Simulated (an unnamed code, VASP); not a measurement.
**Co in VASP and in the unnamed code**

INCAR

```
SYSTEM = Co
  PREC = Accurate
  ENCUT = 690
  EDIFF = 1E-6
  ISMEAR = 0
  SIGMA = 0.014
  LREAL = .FALSE.
  LASPH = .TRUE.
  NELM = 200
  ALGO = Normal
  ISIF = 2
  LWAVE = .FALSE.
  LCHARG = .FALSE.
  ISPIN = 2
  MAGMOM = 2 2 2 2
  LORBIT = 11
  LMAXMIX = 4
  GGA = PE
  NBANDS = 46
  GGA_COMPAT = .FALSE.
```

Contents of KPOINTS:

```
Automatic mesh
0
G
  12 12 4
  0 0 0
```

POSCAR

```
Co
1.0
    2.4705617809      0.0000000000      0.0000000000
   -1.2352808905      2.1395692639      0.0000000000
    0.0000000000      0.0000000000      8.0882338000
Co
4
Direct
    0.6666666667      0.3333333333      0.7500000000
    0.0000000000      0.0000000000      0.5000000000
    0.3333333333      0.6666666667      0.2500000000
    0.0000000000      0.0000000000      0.0000000000
```

Contents of input.yaml:

```yaml
crystal:
  lattice:
    - [2.4705617809, 0.0, 0.0]
    - [-1.2352808905, 2.1395692639, 0.0]
    - [0.0, 0.0, 8.0882338]
  atoms:
    - { symbol: Co, position: [0.6666666667, 0.3333333333, 0.75], spin: 2.0 }
    - { symbol: Co, position: [0.0, 0.0, 0.5], spin: 2.0 }
    - { symbol: Co, position: [0.3333333333, 0.6666666667, 0.25], spin: 2.0 }
    - { symbol: Co, position: [0.0, 0.0, 0.0], spin: 2.0 }
hamiltonian:
  xc: pbe
  pseudopotentials: { kind: paw }
magnetization:
  spin_polarized: true
kpoints:
  mp_grid: { grid: [12, 12, 4] }
scf:
  occupations: { method: gaussian, width: 0.014 }
output:
  forces: true
  stress: true
  eigenvalues: true
  write_density: true
  write_potential: true
  elf: true
  volumetric_format: npy
```

Alike in both runs: task single point; functional PBE; k mesh 12 × 12 × 4; occupations gaussian, width 0.014 eV; collinear spin.

|  | VASP | unnamed code |
| --- | --- | --- |
| version | VASP 6.6.1 | unnamed code |
| potentials or method | VASP PAW PBE potentials, release 64 (Co_sv) | unnamed-code PAW |
| plane-wave cutoff (eV) | 690 | 420 |
| valence electrons in the cell | 68 | 68 |

```csv
,VASP,unnamed code,unnamed code less VASP
gap on the k mesh at the Fermi level (eV),none,none,-
pressure (GPa),3.3,4.7,+1.38
"traceless stress, the component that is largest in VASP (GPa)",-3.16,-3.15,+0.007
net moment per atom (μB),1.65,1.65,+0.001
size of the moment on the site where the two differ most (μB),1.70,1.71,+0.008
```

Site moments also hang on the region over which each program counts them. A gap of «none» marks a metal or a gap that the smearing closes. With one functional, cell and mesh, what is left measures potentials, basis and numerics.

Run times:

|  | VASP | unnamed code |
| --- | --- | --- |
| wall time | not given | 4.4 s |
| run on | 1 core | 2 threads |
| processor | Intel Xeon Platinum 8559C (Emerald Rapids) | AMD EPYC 9R45 (Zen 5) |
| launch command | `mpirun -np 1 vasp_std > vasp.out` | `dft run input.yaml --threads 2 --pin off --max-ram 5632MiB --backend cpu --events-out ev --progress --plain --runs-dir out` |

Each time is that of a single run on a host shared with other jobs, which can slow it. A run may also have computed things that aren't shown. The unnamed code was a development build.
